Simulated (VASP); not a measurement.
Set up this calculation in VASP 6.6.1, as the native input.

* Task: single point
* Functional: PBE
* Dispersion: D3(BJ)
* Potentials or basis: VASP PAW PBE potentials, release 64 (Al, Sn_d, Cl)
* Cutoff: 520 eV
* k mesh: 3 × 3 × 1
* Occupations: gaussian, width 0.1 eV
* Spin: no spin polarisation
* Dipole correction: yes
* Further INCAR settings: LREAL = Auto; ALGO = Normal; EDIFF = 1e-06; NBANDS = 101

The structure of Al36SnCl4 lies in POSCAR:

```
Al36SnCl4
1.0
    8.4486369609      0.0000000000      0.0000000000
    0.0000000000      8.4486369609      0.0000000000
    0.0000000000      0.0000000000     26.6298884869
Al Sn Cl
36 1 4
Direct
    0.1666666667      0.1666666667      0.3004143259
    0.1666666667      0.5000000000      0.3004143259
    0.1666666667      0.8333333333      0.3004143259
    0.5000000000      0.1666666667      0.3004143259
    0.5000000000      0.5000000000      0.3004143259
    0.5000000000      0.8333333333      0.3004143259
    0.8333333333      0.1666666667      0.3004143259
    0.8333333333      0.5000000000      0.3004143259
    0.8333333333      0.8333333333      0.3004143259
    0.3333333333      0.3333333333      0.3751935662
    0.3333333333      0.6666666667      0.3751935662
    0.3333333333      0.0000000000      0.3751935662
    0.6666666667      0.3333333333      0.3751935662
    0.6666666667      0.6666666667      0.3751935662
    0.6666666667      0.0000000000      0.3751935662
    0.0000000000      0.3333333333      0.3751935662
    0.0000000000      0.6666666667      0.3751935662
    0.0000000000      0.0000000000      0.3751935662
    0.5074069364      0.5036284787      0.4547519801
    0.5057162738      0.8393710753      0.4565045922
    0.5026638777      0.1721349849      0.4556866825
    0.8429616518      0.5019754505      0.4586944974
    0.8337058002      0.8349850221      0.4527894682
    0.8344300927      0.1671398036      0.4603906881
    0.1725276283      0.5009746199      0.4580283411
    0.1712422682      0.8347012939      0.4527625683
    0.1644829185      0.1686317421      0.4574800265
    0.6821432277      0.6836024247      0.5316186799
    0.6551680835      0.0140628605      0.5404300421
    0.6709404705      0.3480995562      0.5324515479
    0.0147918002      0.6720027825      0.5338221384
   -0.0109076782     -0.0191045515      0.5337902112
    0.0066033587      0.3232114710      0.5413464708
    0.3458346783      0.6718411188      0.5316652681
    0.3247577809     -0.0023868178      0.5297705908
    0.3443994056      0.3345099749      0.5318988252
   -0.4069007246     -0.2752959025      0.6361813980
   -0.4240265668      0.0426886332      0.6249046171
   -0.1588654773     -0.2304818358      0.6802619327
    0.0071170047      0.1274472583      0.6072042594
    0.0244851003     -0.4884660854      0.6057746408
```

These files were run (other wordings do the same):

INCAR

```
PREC = Accurate
ENCUT = 520
EDIFF = 1E-6
ISMEAR = 0
SIGMA = 0.1
LREAL = Auto
LASPH = T
NELM = 80
ALGO = Normal
ISIF = 2
LWAVE = F
LCHARG = F
LDIPOL = T
IDIPOL = 3
DIPOL = 0.5 0.5 0.443
GGA = PE
IVDW = 12
NBANDS = 101
LUSENCCL = F
```

KPOINTS

```
regular mesh
0
Gamma
  3 3 1
```

Potentials or basis: VASP PAW PBE potentials, release 64 (Al, Sn_d, Cl).

Launch:

```console
$ cat potpaw_PBE.64/Al/POTCAR potpaw_PBE.64/Sn_d/POTCAR potpaw_PBE.64/Cl/POTCAR > POTCAR
$ mpirun -np 1 vasp_std > vasp.out
```

It gave:

The largest force is 0.586 eV/Å. The band gap on the k mesh is zero (bands 75 and 76 overlap by 0.29 eV) and the dispersion energy per atom is -0.244 eV.

Caveat: spin-orbit coupling is left out, which moves the levels of the heavy elements.

Run time: 5.3 min on 1 × NVIDIA H100 80GB with 1 thread of AMD EPYC 7R13 Processor (Zen 3), with other jobs on the host, peak memory 2.3 GiB.
